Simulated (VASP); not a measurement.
A run of VASP 6.6.1 is set up as follows.

The input INCAR:

```
SYSTEM = Zn2SnN2
  PREC = Accurate
  ENCUT = 1330
  EDIFF = 1E-6
  ISMEAR = 0
  SIGMA = 0.1
  LREAL = .FALSE.
  LASPH = .TRUE.
  NELM = 120
  ALGO = Normal
  ISIF = 2
  LWAVE = .FALSE.
  LCHARG = .FALSE.
  GGA = PE
  NBANDS = 32
  GGA_COMPAT = .FALSE.
```

KPOINTS

```
regular mesh
0
G
  6 6 4
  0 0 0
```

POSCAR

```
Zn2SnN2
1.0
    3.2450626569      0.0000000000      0.0000000000
   -1.6225313284      2.8103066977      0.0000000000
    0.0000000000      0.0000000000      8.0510586263
Zn Sn N
2 1 2
Direct
    0.6666666667      0.3333333333      0.2951307632
    0.6666666667      0.3333333333      0.7048692368
    0.0000000000      0.0000000000      0.0000000000
    0.3333333333      0.6666666667      0.5811870799
    0.3333333333      0.6666666667      0.4188129201
```

Potentials or basis: VASP PAW PBE potentials, release 64 (Zn, Sn_d, N_h).

Command:

```bash
$ cat potpaw_PBE.64/Zn/POTCAR potpaw_PBE.64/Sn_d/POTCAR potpaw_PBE.64/N_h/POTCAR > POTCAR
$ mpirun -np 1 vasp_std > vasp.out
```

What does it give for the pressure?

0.4 GPa.

What does it give for the largest force?

0.034 eV/Å.

What does it give for the band gap on the k mesh?

Zero (bands 24 and 25 overlap by 3.18 eV).

Forces on the atoms (eV/Å):
```
Zn   0.000  0.000 -0.034
Zn   0.000  0.000  0.034
Sn   0.000  0.000  0.000
N    0.000  0.000 -0.008
N    0.000  0.000  0.008
```

Caveat: the k points lie up to 0.37 Å⁻¹ apart, too coarse for converged energies and pressures of a metal; spin-orbit coupling is left out, which moves the levels of the heavy elements.

The PBE single point behind this (5 atoms in its input) took 2.2 min on one MPI rank of AMD EPYC 9R45 (Zen 5). The host was shared with other jobs, which can slow a run.
